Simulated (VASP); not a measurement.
# CdS in VASP: further runs

Runs on CdS. Level: PBE. Tasks: single point.

All numbers are computed with VASP 6.6.1; they aren't measurements. Logs are shortened: lines on timing, memory, paths and dates and some standing lists are left out, and cuts for length are marked.

### 1 The cell of the first run

The cell holds a wire or tube with vacuum around it, 2 atoms: a = 10.000 Å, b = 9.300 Å, c = 4.367 Å, α = 90.00°, β = 90.00°, γ = 90.00°.

### 2 Single point, PBE, collinear spin

INCAR reads:

```
SYSTEM = CdS
ALGO = Normal
EDIFF = 1E-6
ENCUT = 470
GGA = PE
GGA_COMPAT = .FALSE.
ISIF = 2
ISMEAR = 0
ISPIN = 2
LASPH = .TRUE.
LCHARG = .TRUE.
LELF = .TRUE.
LORBIT = 11
LREAL = .FALSE.
LVHAR = .TRUE.
LWAVE = .FALSE.
MAGMOM = 0.5 0.5
NBANDS = 24
NELM = 200
PREC = Accurate
SIGMA = 0.05
```

KPOINTS reads:

```
k-points
0
G
  1 1 16
  0 0 0
```

POSCAR reads:

```
CdS
1.0
   10.0000000000      0.0000000000      0.0000000000
    0.0000000000      9.3000000000      0.0000000000
    0.0000000000      0.0000000000      4.3674413529
Cd S
1 1
Direct
    0.4583107566      0.5000000000      0.0000000000
    0.5416892434      0.5000000000      0.5000000000
```

Potentials or basis: VASP PAW PBE potentials, release 64 (Cd_sv_GW, S).

Run with:

```sh
> cat potpaw_PBE.64/Cd_sv_GW/POTCAR potpaw_PBE.64/S/POTCAR > POTCAR
> mpirun -np 1 vasp_std > vasp.out
```

OUTCAR:

```text
SYSTEM = CdS
   EDIFF = 1E-6
   ENCUT = 470
   GGA = PE
   ISIF = 2
   ISMEAR = 0
   ISPIN = 2
   LASPH = .TRUE.
   LORBIT = 11
   LREAL = .FALSE.
   NELM = 200
   PREC = Accurate

 ion  position               nearest neighbor table
   1  0.458  0.500  0.000-   2 2.34   2 2.34
   2  0.542  0.500  0.500-   1 2.34   1 2.34

  LATTYP: Found a simple orthorhombic cell.
 ALAT       =     4.3674413529
 B/A-ratio  =     2.1293932187
 C/A-ratio  =     2.2896701277

  Lattice vectors:

 A1 = (   0.0000000000,   0.0000000000,  -4.3674413529)
 A2 = (   0.0000000000,   9.3000000000,   0.0000000000)
 A3 = (  10.0000000000,   0.0000000000,   0.0000000000)

Analysis of symmetry for initial positions (statically):
=====================================================================
 Subroutine PRICEL returns:
 Original cell was already a primitive cell.

 Routine SETGRP: Setting up the symmetry group for a
 simple orthorhombic supercell.

 Subroutine GETGRP returns: Found  4 space group operations
 (whereof  4 operations were pure point group operations)
 out of a pool of  8 trial point group operations.

The static configuration has the point symmetry C_2v.

Analysis of symmetry for dynamics (positions and initial velocities):
=====================================================================
 Subroutine PRICEL returns:
 Original cell was already a primitive cell.

 Routine SETGRP: Setting up the symmetry group for a
 simple orthorhombic supercell.

 Subroutine GETGRP returns: Found  4 space group operations
 (whereof  4 operations were pure point group operations)
 out of a pool of  8 trial point group operations.

The dynamic configuration has the point symmetry C_2v.

Analysis of structural, dynamic, and magnetic symmetry:
=====================================================================
 Subroutine PRICEL returns:
 Original cell was already a primitive cell.

 Routine SETGRP: Setting up the symmetry group for a
 simple orthorhombic supercell.

 Subroutine GETGRP returns: Found  4 space group operations
 (whereof  4 operations were pure point group operations)
 out of a pool of  8 trial point group operations.

The overall configuration has the point symmetry C_2v.

 Subroutine INISYM returns: Found  4 space group operations
 (whereof  4 operations are pure point group operations),
 and found     1 'primitive' translations

----------------------------------------------------------------------------------------

                                     Primitive cell

  volume of cell :     406.1720

  direct lattice vectors                    reciprocal lattice vectors
    10.000000000  0.000000000  0.000000000     0.100000000  0.000000000  0.000000000
     0.000000000  9.300000000  0.000000000     0.000000000  0.107526882  0.000000000
     0.000000000  0.000000000  4.367441353     0.000000000  0.000000000  0.228967013

  length of vectors
    10.000000000  9.300000000  4.367441353     0.100000000  0.107526882  0.228967013

  position of ions in fractional coordinates (direct lattice)
     0.458310757  0.500000000  0.000000000
     0.541689243  0.500000000  0.500000000

  ion indices of the primitive-cell ions
   primitive index   ion index
                 1           1
                 2           2

----------------------------------------------------------------------------------------

 KPOINTS: k-points

Automatic generation of k-mesh.
 Grid dimensions read from file:
 generate k-points for:    1    1   16

 Generating k-lattice:

  Cartesian coordinates                     Fractional coordinates (reciprocal lattice)
     0.100000000  0.000000000  0.000000000     1.000000000  0.000000000  0.000000000
     0.000000000  0.107526882  0.000000000     0.000000000  1.000000000  0.000000000
     0.000000000  0.000000000  0.014310438     0.000000000  0.000000000  0.062500000

  Length of vectors
     0.100000000  0.107526882  0.014310438

  Shift w.r.t. Gamma in fractional coordinates (k-lattice)
     0.000000000  0.000000000  0.000000000

 Subroutine IBZKPT returns following result:
 ===========================================

 Found      9 irreducible k-points:

 Following reciprocal coordinates:
            Coordinates               Weight
  0.000000  0.000000  0.000000      1.000000
  0.000000  0.000000  0.062500      2.000000
  0.000000  0.000000  0.125000      2.000000
  0.000000  0.000000  0.187500      2.000000
  0.000000  0.000000  0.250000      2.000000
  0.000000  0.000000  0.312500      2.000000
  0.000000  0.000000  0.375000      2.000000
  0.000000  0.000000  0.437500      2.000000
  0.000000  0.000000  0.500000      1.000000
   k-points           NKPTS =      9   k-points in BZ     NKDIM =      9   number of bands    NBANDS=     24
   number of dos      NEDOS =    301   number of ions     NIONS =      2
   total plane-waves  NPLWV = 161280
   dimension x,y,z NGX =    72 NGY =   70 NGZ =   32
   dimension x,y,z NGXF=   144 NGYF=  140 NGZF=   64
   ions per type =               1   1
   NGX,Y,Z   is equivalent  to a cutoff of  11.97, 12.51, 12.18 a.u.
   NGXF,Y,Z  is equivalent  to a cutoff of  23.94, 25.03, 24.36 a.u.
 SYSTEM =  CdS
   PREC   = accura    normal or accurate (medium, high low for compatibility)
   ISTART =      0    job   : 0-new  1-cont  2-samecut
   ICHARG =      2    charge: 1-file 2-atom 10-const
   ISPIN  =      2    spin polarized calculation?
   LNONCOLLINEAR =      F non collinear calculations
   LSORBIT =      F    spin-orbit coupling
   LASPH  =      T    aspherical Exc in radial PAW
   ENCUT  =  470.0 eV  34.54 Ry    5.88 a.u.  17.68 16.44  7.72*2*pi/ulx,y,z
   NELM   =    200;   NELMIN=  2; NELMDL= -5     # of ELM steps
   EDIFF  = 0.1E-05   stopping-criterion for ELM
   LREAL  =      F    real-space projection
[... 7 lines left out ...]
   TEBEG  =    0.0;   TEEND  =   0.0 temperature during run
   PSTRESS=    0.0 pullay stress
   NELECT =      26.0000    total number of electrons
   NUPDOWN=      -1.0000    fix difference up-down
   EMIN   =  10.00;   EMAX   =-10.00  energy-range for DOS
   EFERMI =   0.00;   METHOD = LEGACY
   ISMEAR =     0;   SIGMA  =   0.05  broadening in eV -4-tet -1-fermi 0-gaus
   EFERMI_NEDOS =   21; number of points for ismear=-14 and -15
   IALGO  =     38    algorithm
   IMIX   =      4    mixing-type and parameters
     AMIX     =   0.40;   BMIX     =  1.00
     AMIX_MAG =   1.60;   BMIX_MAG =  1.00
  volume/ion in A,a.u.               =     203.09      1370.49
  Fermi-wavevector in a.u.,A,eV,Ry     =   0.654881  1.237546  5.835124  0.428870
  Thomas-Fermi vector in A             =   1.725580
   LORBIT       =     11    0 simple, 1 ext, 2 COOP (PROOUT), +10 PAW based schemes
   GGA     = PE    functional components
   LHFCALC =     F    Hartree Fock is set to
   AEXX    =    0.0000 exact exchange contribution
   IVDW    =     0    specifies the selected vdW correction
   LEPSILON=     F    determine dielectric tensor
   LRPA    =     F    only Hartree local field effects (RPA)
 spin polarized calculation
 Gauss-broadening in eV      SIGMA  =   0.05
  energy-cutoff  :      470.00
  volume of cell :      406.17
 maximum number of plane-waves:      9431
 NGX is ok and might be reduce to    70

 number of electron      25.9999991 magnetization       0.0000358

 number of electron      25.9999991 magnetization      -0.0000343

 Free energy of the ion-electron system (eV)
  ---------------------------------------------------
  ext. energy  EPLUGINS =         0.00000000
  ---------------------------------------------------
  free energy    TOTEN  =        -4.76787301 eV

  energy without entropy =       -4.76787301  energy(sigma->0) =       -4.76787301

 E-fermi :  -4.0520     XC(G=0):  -2.1102

 val. band max:       -4.5541794343   @ k =   0.0000   0.0000   0.5000
 cond. band min:      -2.5458704848   @ k =   0.0000   0.0000   0.0000
 fundamental gap:      2.0083089495
 Fermi energy:        -4.0520135438

 spin component 1

 k-point     1 :       0.0000    0.0000    0.0000
  band No.  band energies     occupation
      1    -106.4001      1.00000
      2     -67.5055      1.00000
      3     -67.4647      1.00000
      4     -67.4264      1.00000
      5     -16.2150      1.00000
      6     -12.6341      1.00000
[... 16 lines left out ...]
     23       3.7931      0.00000
     24       4.5363      0.00000
[... 192 lines left out ...]
      1    -106.4000      1.00000
      2     -67.5055      1.00000
      3     -67.4648      1.00000
      4     -67.4264      1.00000
      5     -15.7018      1.00000
      6     -12.7902      1.00000
[... 16 lines left out ...]
     23       3.9667      0.00000
     24       4.0689      0.00000
 Fermi energy:        -4.0520135438

 spin component 2

 k-point     1 :       0.0000    0.0000    0.0000
  band No.  band energies     occupation
      1    -106.4001      1.00000
      2     -67.5055      1.00000
      3     -67.4647      1.00000
      4     -67.4264      1.00000
      5     -16.2150      1.00000
      6     -12.6341      1.00000
[... 16 lines left out ...]
     23       3.8053      0.00000
     24       4.5362      0.00000
[... 193 lines left out ...]
      2     -67.5054      1.00000
      3     -67.4648      1.00000
      4     -67.4264      1.00000
      5     -15.7018      1.00000
      6     -12.7902      1.00000
[... 16 lines left out ...]
     23       4.0210      0.00000
     24       4.0742      0.00000

------------------------ aborting loop because EDIFF is reached ----------------------------------------

  FORCE on cell =-STRESS in cart. coord.  units (eV):
  Direction    XX          YY          ZZ          XY          YZ          ZX
  --------------------------------------------------------------------------------------
  -------------------------------------------------------------------------------------
  Total       -0.4473632     -0.4092816     -0.4413446      0.0000000      0.0000000      0.0000000
  in kB       -1.7646591     -1.6144430     -1.7409184      0.0000000      0.0000000      0.0000000
  external PRESSURE =      -1.7066735 kB  Pullay stress =       0.0000000 kB

 VOLUME and BASIS-vectors are now :
 -----------------------------------------------------------------------------
  energy-cutoff  :      470.00
  volume of cell :      406.17
      direct lattice vectors                 reciprocal lattice vectors
    10.000000000  0.000000000  0.000000000     0.100000000  0.000000000  0.000000000
     0.000000000  9.300000000  0.000000000     0.000000000  0.107526882  0.000000000
     0.000000000  0.000000000  4.367441353     0.000000000  0.000000000  0.228967013

 POSITION                                       TOTAL-FORCE (eV/Angst)
 -----------------------------------------------------------------------------------
      4.58311      4.65000      0.00000        -0.000547      0.000000      0.000000
      5.41689      4.65000      2.18372         0.000547      0.000000      0.000000
 -----------------------------------------------------------------------------------
    total drift:                                0.000333     -0.000000     -0.000000

  FREE ENERGIE OF THE ION-ELECTRON SYSTEM (eV)
  ---------------------------------------------------
  free  energy   TOTEN  =        -4.7678730114 eV

  energy  without entropy=       -4.7678730114  energy(sigma->0) =       -4.76787301

 total charge

# of ion       s       p       d       f       tot
--------------------------------------------------
    1        2.342   6.176   9.174   0.008  17.700
    2        1.334   2.357   0.000   0.000   3.691
--------------------------------------------------
tot          3.676   8.533   9.174   0.008  21.392

 magnetization (x)

# of ion       s       p       d       f       tot
--------------------------------------------------
    1       -0.000  -0.000   0.000   0.000   0.000
    2        0.000   0.000   0.000   0.000   0.000
--------------------------------------------------
tot          0.000   0.000   0.000   0.000   0.000
```

It took 3.8 min on 1 thread of Intel Xeon Platinum 8488C (Sapphire Rapids), shared host; peak memory 0.59 GiB.

What came out:

| Property | Result |
| --- | --- |
| Free energy | -4.7679 eV |
| Band gap on the k mesh | 2.01 eV (least direct gap 2.69 eV) |
| Net moment | 0.00 μB per cell |
| Valence electrons inside the program's atomic spheres | Cd 17.70; S 3.69 |

### 3 Single point, PBE, collinear spin

This run uses another cell than the first one.

INCAR reads:

```
ALGO     = Normal         # electronic algorithm
EDIFF    = 1E-6           # SCF threshold, eV
ENCUT    = 470            # plane-wave cutoff, eV
GGA      = PE             # functional
GGA_COMPAT= False        
ISIF     = 2              # what is computed and relaxed
ISMEAR   = 0              # smearing method
ISPIN    = 2              # spin polarisation
LASPH    = True           # aspherical terms in the spheres
LCHARG   = False          # write CHGCAR
LORBIT   = 11             # projections on sites
LREAL    = False          # projectors in reciprocal space
LWAVE    = False          # write WAVECAR
MAGMOM   = 0.5 0.5        # initial moments
NBANDS   = 24             # bands
NELM     = 200            # most SCF steps
PREC     = Accurate       # precision mode
SIGMA    = 0.05           # smearing width, eV
```

KPOINTS reads:

```
k-points
0
Gamma
  1 1 16
```

POSCAR reads:

```
CdS
1.0
   10.0000000000      0.0000000000      0.0000000000
    0.0000000000      9.3000000000      0.0000000000
    0.0000000000      0.0000000000      4.1572700487
Cd S
1 1
Direct
    0.4480341244      0.5000000000      0.0000000000
    0.5519658756      0.5000000000      0.5000000000
```

Potentials or basis: VASP PAW PBE potentials, release 64 (Cd_sv_GW, S).

Run with:

```sh
> cat potpaw_PBE.64/Cd_sv_GW/POTCAR potpaw_PBE.64/S/POTCAR > POTCAR
> mpirun -np 1 vasp_std > vasp.out
```

OUTCAR:

```text
EDIFF = 1E-6
   ENCUT = 470
   GGA = PE
   ISIF = 2
   ISMEAR = 0
   ISPIN = 2
   LASPH = True
   LORBIT = 11
   LREAL = False
   NELM = 200
   PREC = Accurate

 ion  position               nearest neighbor table
   1  0.448  0.500  0.000-   2 2.32   2 2.32
   2  0.552  0.500  0.500-   1 2.32   1 2.32

  LATTYP: Found a simple orthorhombic cell.
 ALAT       =     4.1572700487
 B/A-ratio  =     2.2370449576
 C/A-ratio  =     2.4054246856

  Lattice vectors:
[... 686 lines left out ...]
  external PRESSURE =       0.7575628 kB  Pullay stress =       0.0000000 kB

 VOLUME and BASIS-vectors are now :
 -----------------------------------------------------------------------------
  energy-cutoff  :      470.00
  volume of cell :      386.63
      direct lattice vectors                 reciprocal lattice vectors
    10.000000000  0.000000000  0.000000000     0.100000000  0.000000000  0.000000000
     0.000000000  9.300000000  0.000000000     0.000000000  0.107526882  0.000000000
     0.000000000  0.000000000  4.157270049     0.000000000  0.000000000  0.240542469

 POSITION                                       TOTAL-FORCE (eV/Angst)
 -----------------------------------------------------------------------------------
      4.48034      4.65000      0.00000         0.172356      0.000000      0.000000
      5.51966      4.65000      2.07864        -0.172356      0.000000      0.000000
 -----------------------------------------------------------------------------------
    total drift:                                0.000132     -0.000000     -0.000000

  FREE ENERGIE OF THE ION-ELECTRON SYSTEM (eV)
  ---------------------------------------------------
  free  energy   TOTEN  =        -4.6959878441 eV

  energy  without entropy=       -4.6959878441  energy(sigma->0) =       -4.69598784

 total charge

# of ion       s       p       d       f       tot
--------------------------------------------------
    1        2.348   6.186   9.174   0.008  17.716
    2        1.342   2.352   0.000   0.000   3.694
--------------------------------------------------
tot          3.690   8.538   9.174   0.008  21.410

 magnetization (x)

# of ion       s       p       d       f       tot
--------------------------------------------------
    1        0.000  -0.000   0.000   0.000   0.000
    2        0.000  -0.000   0.000   0.000  -0.000
--------------------------------------------------
tot          0.000  -0.000   0.000   0.000   0.000
```

OSZICAR:

```text
N       E                     dE             d eps       ncg     rms          rms(c)
DAV:   1     0.262133808880E+03    0.26213E+03   -0.12705E+04  1128   0.718E+02
DAV:   2     0.339347274079E+02   -0.22820E+03   -0.19672E+03  1192   0.368E+02
[... 14 lines left out ...]
DAV:  17    -0.469572969398E+01   -0.39693E-03   -0.36991E-05   928   0.192E-02    0.937E-03
DAV:  18    -0.469584313948E+01   -0.11345E-03   -0.72894E-06   880   0.176E-02    0.515E-03
DAV:  19    -0.469591944114E+01   -0.76302E-04   -0.39302E-06   824   0.108E-02    0.299E-03
DAV:  20    -0.469598122140E+01   -0.61780E-04   -0.66283E-06   792   0.904E-03    0.337E-03
DAV:  21    -0.469598699564E+01   -0.57742E-05   -0.58557E-07   760   0.483E-03    0.216E-03
DAV:  22    -0.469598784414E+01   -0.84850E-06   -0.21276E-07   864   0.270E-03
   1 F= -.46959878E+01 E0= -.46959878E+01  d E =-.853001E-34  mag=     0.0000
```

stdout:

```text
POSCAR found type information on POSCAR CdS
 POSCAR found :  2 types and       2 ions
 scaLAPACK will be used
 LDA part: xc-table for (Slater+PW92), standard interpolation
 POSCAR, INCAR and KPOINTS ok, starting setup
 FFT: planning ... GRIDC
 FFT: planning ... GRID_SOFT
 FFT: planning ... GRID
 WAVECAR not read
 entering main loop
```

Run time: 3.2 min. Hardware: 1 thread of AMD EPYC 7R13 (Zen 3), shared host; peak memory 0.56 GiB.

What came out:

- Free energy: -4.6960 eV
- Largest force: 0.172 eV/Å
- Band gap on the k mesh: 2.22 eV (least direct gap 2.36 eV)
- Net moment: 0.00 μB per cell
- Valence electrons inside the program's atomic spheres: Cd 17.72; S 3.69

Forces in eV/Å, atoms in the order of the input:
```
Cd   0.172  0.000  0.000
S   -0.172  0.000  0.000
```

Levels at points of the mesh, in eV from the valence-band top:
Spin up:
| k point | band 9 | band 10 | band 11 | band 12 | band 13 | band 14 | band 15 | band 16 | band 17 | band 18 |
| --- | --- | --- | --- | --- | --- | --- | --- | --- | --- | --- |
| (0.00, 0.00, 0.00) | -7.59 | -7.29 | -1.62 | -0.80 | -0.79 | 2.22 | 4.50 | 4.83 | 5.21 | 6.05 |
| (0.00, 0.00, 0.50) | -7.63 | -7.20 | -3.65 | -1.01 | 0.00 | 2.36 | 4.31 | 5.88 | 6.91 | 7.58 |
Spin down:
```
           k point  band 11  band 12  band 13  band 14  band 15  band 16
(0.00, 0.00, 0.00)    -1.62    -0.80    -0.79     2.22     4.50     4.83
(0.00, 0.00, 0.50)    -3.65    -1.01     0.00     2.36     4.31     5.89
```
